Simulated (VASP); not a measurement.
The system is TePb.

```
Pb Te
1.0
     0.00000    3.20248    3.27438
     3.20248    0.00000    3.27438
     3.20248    3.20248    0.00000
Pb Te
1 1
Direct
  0.00000 0.00000 0.00000
  0.50000 0.50000 0.50000
```

This cell differs from its parent crystal: epitaxial xy strain -2.0%.

Base run:

```yaml
Program: VASP 6.6.1
Functional: r2SCAN
Potentials_or_basis: VASP PAW PBE potentials, release 64 (Pb_d, Te)
Cutoff: 550 eV
k_mesh: 8 × 8 × 8
Occupations: gaussian, width 0.01 eV
Spin: no spin polarisation
```

Its results: band gap on the k mesh 0.98 eV; pressure 1.8 GPa.

The run is repeated on the same cell with these changes: functional from r2SCAN to PBE; cutoff from 550 eV to 500 eV; k mesh from 8 × 8 × 8 to 4 × 4 × 4. What comes out?

Band gap on the k mesh 0.70 eV; pressure 2.4 GPa.

Several settings changed at once.

Caveats: some runs use coarse meshes; the structure was generated, so it needn't be the stable form of TePb; spin-orbit coupling is left out, which moves the levels of the heavy elements; the PAW data sets were made with another functional, which shifts forces and pressure a little (at least some runs).

A k mesh can miss the band edges.

Wall times with 2 atoms in the input: PBE single point, 14 s; r2SCAN single point, 4.1 min. They ran on one MPI rank of Intel Xeon 8259CL. Launch command: `mpirun -np 1 vasp_std > vasp.out`. The times give a sense of scale, and aren't a controlled comparison. The hosts were shared with other jobs.
